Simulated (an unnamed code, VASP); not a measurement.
One calculation of Mg, two programs

File INCAR:

```
PREC = Accurate ; ENCUT = 600
EDIFF = 1E-6 ; ISMEAR = -1
SIGMA = 0.05 ; LREAL = False
LASPH = True ; NELM = 80
ALGO = Normal ; ISIF = 3
LWAVE = False ; LCHARG = False
GGA = PS ; IBRION = 2
NSW = 80 ; EDIFFG = -0.005
```

KPOINTS

```
Automatic mesh
0
Gamma
  10 10 3
```

File POSCAR:

```
Mg
1.0
    3.1768261656      0.0000000000      0.0000000000
   -1.5884130828      2.7512121628      0.0000000000
    0.0000000000      0.0000000000     10.3188620100
Mg
4
Direct
    0.6666666667      0.3333333333      0.7500000000
    0.0000000000      0.0000000000      0.5000000000
    0.3333333333      0.6666666667      0.2500000000
    0.0000000000      0.0000000000      0.0000000000
```

File input.yaml:

```yaml
crystal:
  lattice:
    - [3.1768261656, 0.0, 0.0]
    - [-1.5884130828, 2.7512121628, 0.0]
    - [0.0, 0.0, 10.31886201]
  atoms:
    - { symbol: Mg, position: [0.6666666667, 0.3333333333, 0.75] }
    - { symbol: Mg, position: [0.0, 0.0, 0.5] }
    - { symbol: Mg, position: [0.3333333333, 0.6666666667, 0.25] }
    - { symbol: Mg, position: [0.0, 0.0, 0.0] }
kpoints:
  mp_grid: { grid: [10, 10, 3] }
scf:
  occupations: { method: fermi_dirac, width: 0.05 }
hamiltonian:
  xc: pbesol
  pseudopotentials: { kind: all_electron, lapw: { basis_error: 0.002 } }
output:
  forces: true
  stress: true
relax:
  f_tol: 0.005
  max_steps: 60
  cell: {}
```

Alike in both runs: task relaxation of cell and atoms; functional PBEsol; k mesh 10 × 10 × 3; occupations fermi-dirac, width 0.05 eV; no spin polarisation.

|  | VASP | unnamed code |
| --- | --- | --- |
| version | VASP 6.6.1 | unnamed code |
| potentials or method | VASP PAW PBE potentials, release 64 (Mg), cutoff 600 eV | all-electron LAPW, scalar-relativistic |

The unnamed code gave:

```
relaxed volume (Å³/atom)                                                      : 22.65
relaxed length of the cell vector where the two differ most in proportion (Å) : 10.445
```

Q: Estimate VASP's values.

A: Relaxed volume (Å³/atom): 22.64; relaxed length of the cell vector where the two differ most in proportion (Å): 10.442.

VASP's potentials were made for PBE, not for PBEsol. The unnamed code ran all-electron here, and VASP with PAW potentials.

Run times:

|  | VASP | unnamed code |
| --- | --- | --- |
| wall time | not given | 9.1 s |
| run on | 1 core | 2 threads |
| processor | AMD EPYC 9R45 (Zen 5) | Intel Xeon Platinum 8375C (Ice Lake) |
| launch command | `mpirun -np 1 vasp_std > vasp.out` | `dft run input.yaml --threads 2 --pin off --max-ram 8192MiB --backend cpu --events-out ev --progress --plain --runs-dir out` |

Each time is that of a single run on a host shared with other jobs, which can slow it. The unnamed code's time covers its whole relaxation, of 5 steps. The unnamed code was a development build.
